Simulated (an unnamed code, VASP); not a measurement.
BN in VASP and in the unnamed code

```xyz
2
Lattice="2.4876 0.0000 0.0000 -1.2438 2.1543 0.0000 0.0000 0.0000 28.0000" Properties=species:S:1:pos:R:3 pbc="T T T"
B     0.0000    1.4362   14.0000
N     1.2438    0.7181   14.0000
```

Alike in both runs: functional LDA; k mesh 12 × 12 × 1; occupations gaussian, width 0.02 eV; no spin polarisation.

The unnamed code relaxed the structure, and its values are those at the end. VASP's run is a single point on that final structure, the one shown.

|  | VASP | unnamed code |
| --- | --- | --- |
| version | VASP 6.6.1 | unnamed code |
| potentials or method | VASP PAW LDA potentials, release 64 (B, N), cutoff 520 eV | scalar-relativistic, plane waves, PAW |
| valence electrons in the cell | 8 | 8 |

VASP gave:

```
gap on the k mesh at the Fermi level (eV) : 4.60
least direct gap on the mesh (eV)         : 4.60
```

**Question.** Estimate the unnamed code's values.

**Answer.** gap on the k mesh at the Fermi level (eV): 4.61; least direct gap on the mesh (eV): 4.61.

LDA's correlation is that of Perdew and Zunger in VASP and of Perdew and Wang (1992) in the unnamed code.

How long it took:

|  | VASP | unnamed code |
| --- | --- | --- |
| wall time | not given | 4.7 s |
| run on | 1 core | 1 thread |
| processor | AMD EPYC 9R45 (Zen 5) | Intel Xeon 6975P-C (Granite Rapids) |
| launch command | `mpirun -np 1 vasp_std > vasp.out` | `dft run input.yaml --threads 1 --pin off --max-ram 3072MiB --backend cpu --events-out ev --progress --plain --runs-dir out` |

Each time is that of a single run on a shared host, so it is rough. The unnamed code's time covers its whole relaxation, of 2 steps. The unnamed code was a development build. These times show the scale of the cost.
